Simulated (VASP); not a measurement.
LuH2, 3 atoms in the cell. It takes space group Fm-3m (No. 225, cubic). The conventional cell has a = 4.959 Å, b = 4.959 Å, c = 4.959 Å, α = 90.00°, β = 90.00°, γ = 90.00°. Within 2.8 Å of Lu (site symmetry m-3m) lie 8 H at 2.15 Å. Within 2.8 Å of H (site symmetry -43m) lie 4 Lu at 2.15 Å and 6 H at 2.48 Å. 

| Item | Value |
| --- | --- |
| Program | VASP 6.6.1 |
| Task | single point |
| Functional | PBEsol |
| Potentials or basis | VASP PAW PBE potentials, release 64 (Lu, H) |
| Cutoff | 520 eV |
| k mesh | 14 × 14 × 14 |
| Occupations | gaussian, width 0.3 eV |
| Spin | no spin polarisation |
| Dipole correction | no |
| Further INCAR settings | ALGO = Normal; EDIFF = 1e-07; NBANDS = 20 |

Potentials or basis: VASP PAW PBE potentials, release 64 (Lu, H).

Launch:

```console
$ cat potpaw_PBE.64/Lu/POTCAR potpaw_PBE.64/H/POTCAR > POTCAR
$ mpirun -np 1 vasp_std > vasp.out
```

Hardware: 1 thread of Intel(R) Xeon(R) Platinum 8259CL CPU @ 2.50GHz (Skylake/Cascade Lake) (shared host).

Task: How long does it take, and how much memory?

Result: It took 68 s on 1 thread of Intel(R) Xeon(R) Platinum 8259CL CPU @ 2.50GHz (Skylake/Cascade Lake), with other jobs on the host, peak memory 0.22 GiB. Counts: scf iterations 13, k points 104.
